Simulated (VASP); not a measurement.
**Ru2C: single point with PBE**

The system is Ru2C.

```
Ru C
1.0
     0.00000    3.49654    3.49654
     3.49654    0.00000    3.49654
     3.49654    3.49654    0.00000
Ru C
4 2
Direct
  0.12500 0.12500 0.12500
  0.62500 0.12500 0.12500
  0.12500 0.12500 0.62500
  0.12500 0.62500 0.12500
  0.50000 0.50000 0.50000
  0.75000 0.75000 0.75000
```

The cell was generated, and may not be a known phase.

```
Program                : VASP 6.6.1
Task                   : single point
Functional             : PBE
Potentials or basis    : VASP PAW PBE potentials, release 64 (Ru_pv, C)
Cutoff                 : 600 eV
k mesh                 : 4 × 4 × 4
Occupations            : gaussian, width 0.1 eV
Spin                   : collinear spin, ferromagnetic start
Starting moments       : [1.0, 1.0, 1.0, 1.0, 0.0, 0.0] μB
Dipole correction      : no
Further INCAR settings : ALGO = Normal; EDIFF = 1e-06; NBANDS = 45
```

The pressure is 0.4 GPa, the net moment is 1.69 μB per cell and the site moments are Ru +0.44; C -0.04 μB. The valence electrons inside the program's atomic spheres are Ru 12.70; C 1.98.

Levels at points of the mesh, in eV from the Fermi level:
Spin up:
| k point | band 30 | band 31 | band 32 | band 33 | band 34 | band 35 |
| --- | --- | --- | --- | --- | --- | --- |
| (0.00, 0.00, 0.00) | -0.10 | 0.01 | 0.01 | 0.01 | 0.16 | 0.16 |
| (0.50, 0.00, 0.00) | -0.36 | -0.36 | -0.20 | 0.10 | 0.10 | 0.16 |
| (0.50, 0.50, 0.00) | -1.86 | -1.45 | -1.45 | -0.21 | -0.21 | 0.08 |
Spin down:
```csv
k point,band 28,band 29,band 30,band 31,band 32,band 33,band 34,band 35
"(0.00, 0.00, 0.00)",0.36,0.36,0.36,0.39,0.39,0.39,0.61,0.61
"(0.50, 0.00, 0.00)",-1.27,-1.27,-0.08,-0.08,0.09,0.25,0.50,0.50
"(0.50, 0.50, 0.00)",-1.75,-1.50,-1.50,-1.15,-1.15,0.13,0.13,0.50
```

It took 110 s on 1 thread of Intel Xeon 8481C, on a shared host, peak memory 0.3 GiB.

Caveat: the k points lie up to 0.39 Å⁻¹ apart.
